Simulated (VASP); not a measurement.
Wanted: the native input for a VASP 6.6.1 run.

- Task: single point
- Functional: LDA
- Potentials or basis: VASP PAW LDA potentials, release 64 (K_sv, Br)
- Cutoff: 400 eV
- k mesh: 6 × 6 × 1
- Occupations: gaussian, width 0.05 eV
- Spin: no spin polarisation
- Dipole correction: yes
- Further INCAR settings: ALGO = Normal; EDIFF = 1e-06; NBANDS = 24; NELMDL = -8

The structure of KBr lies in POSCAR:

```
KBr
1.0
    4.5073628260      0.0000000000      0.0000000000
    0.0000000000      4.5073628260      0.0000000000
    0.0000000000      0.0000000000     18.6794373260
K Br
2 2
Direct
    0.5000000000      0.5000000000      0.2141392126
    0.0000000000      0.0000000000      0.3828618377
    0.0000000000      0.0000000000      0.2141392126
    0.5000000000      0.5000000000      0.3843497639
```

One way to write it, as run:

INCAR

```
SYSTEM = KBr
PREC = Accurate ; ENCUT = 400
EDIFF = 1E-6 ; ISMEAR = 0
SIGMA = 0.05 ; LREAL = .False.
LASPH = .True. ; NELM = 120
ALGO = Normal ; ISIF = 2
LWAVE = .False. ; LCHARG = .True.
LDIPOL = .True. ; IDIPOL = 3
DIPOL = 0.5 0.5 0.299 ; GGA = CA
LELF = .True. ; LVHAR = .True.
LVACPOTAV = .True. ; NBANDS = 24
GGA_COMPAT = .False. ; NELMDL = -8
```

KPOINTS

```
regular mesh
0
Gamma
  6 6 1
  0 0 0
```

Potentials or basis: VASP PAW LDA potentials, release 64 (K_sv, Br).

Command:

```bash
$ cat potpaw_LDA.64/K_sv/POTCAR potpaw_LDA.64/Br/POTCAR > POTCAR
$ mpirun -np 1 vasp_std > vasp.out
```

Results of the run:

| Item | Value |
| --- | --- |
| Largest force | 0.059 eV/Å |
| Band gap on the k mesh | 4.39 eV |

It took 91 s on 1 thread of Intel(R) Xeon(R) Platinum 8259CL CPU @ 2.50GHz (Skylake/Cascade Lake) (shared host), peak memory 0.27 GiB.
